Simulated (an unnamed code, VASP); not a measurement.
This is a calculation of LiF for VASP 6.6.1.

Contents of INCAR:

```
PREC = Accurate
ENCUT = 520
EDIFF = 1E-7
ISMEAR = -5
SIGMA = 0.05
LREAL = F
LASPH = T
NELM = 80
ALGO = Normal
ISIF = 2
LWAVE = F
LCHARG = F
GGA = RP
IBRION = 2
NSW = 80
EDIFFG = -0.01
```

File KPOINTS:

```
regular mesh
0
Gamma
  11 11 11
```

Contents of POSCAR:

```
LiF
1.0
    2.8482261100      0.0000000000      0.0000000000
    1.4241130550      2.4666361670      0.0000000000
    1.4241130550      0.8222120557      2.3255668805
F Li
1 1
Direct
    0.5088070000      0.4958010000      0.4929390000
    0.0088470000      0.9987200000      0.9928290000
```

Potentials or basis: VASP PAW PBE potentials, release 64 (F, Li_sv).

Run with:

```bash
$ cat potpaw_PBE.64/F/POTCAR potpaw_PBE.64/Li_sv/POTCAR > POTCAR
$ mpirun -np 1 vasp_std > vasp.out
```

Task: Set up the same calculation for the unnamed code. Potentials there: all-electron LAPW, scalar-relativistic.

Result: As run (the cutoff follows the program's own potentials):

The input input.yaml:

```yaml
crystal:
  lattice:
    - [2.84822611, 0.0, 0.0]
    - [1.424113055, 2.466636167, 0.0]
    - [1.424113055, 0.8222120557, 2.3255668805]
  atoms:
    - { symbol: F, position: [0.508807, 0.495801, 0.492939] }
    - { symbol: Li, position: [0.008847, 0.99872, 0.992829] }
kpoints:
  mp_grid: { grid: [11, 11, 11] }
scf:
  occupations: { method: tetrahedron }
hamiltonian:
  xc: rpbe
  pseudopotentials: { kind: all_electron, lapw: { basis_error: 0.001 } }
output:
  forces: true
  stress: true
relax:
  f_tol: 0.01
  max_steps: 60
```

Potentials or basis: all-electron LAPW, scalar-relativistic.

Command:

```bash
$ dft run input.yaml --threads 1 --pin off --max-ram 3072MiB --backend cpu --events-out ev --progress --plain --runs-dir out
```

Both were run:

|  | VASP | unnamed code | unnamed code less VASP |
| --- | --- | --- | --- |
| gap on the k mesh at the Fermi level, each at its own relaxed structure (eV) | 9.35 | 9.31 | -0.037 |

VASP's potentials were made for PBE, not for RPBE. The unnamed code ran all-electron here, and VASP with PAW potentials.

Noted on VASP's run: the cutoff is under 1.25 times that of the potentials, so the pressure is a little rough.

Cost of the runs:

- unnamed code: 93 s of wall time on 1 thread of an Intel Xeon at 2.7 GHz, started by `dft run input.yaml --threads 1 --pin off --max-ram 3072MiB --backend cpu --events-out ev --progress --plain --runs-dir out`.

Each run was timed once on a shared host, so it is rough. The unnamed code's time covers its whole relaxation, of 3 steps. The unnamed code was a development build.
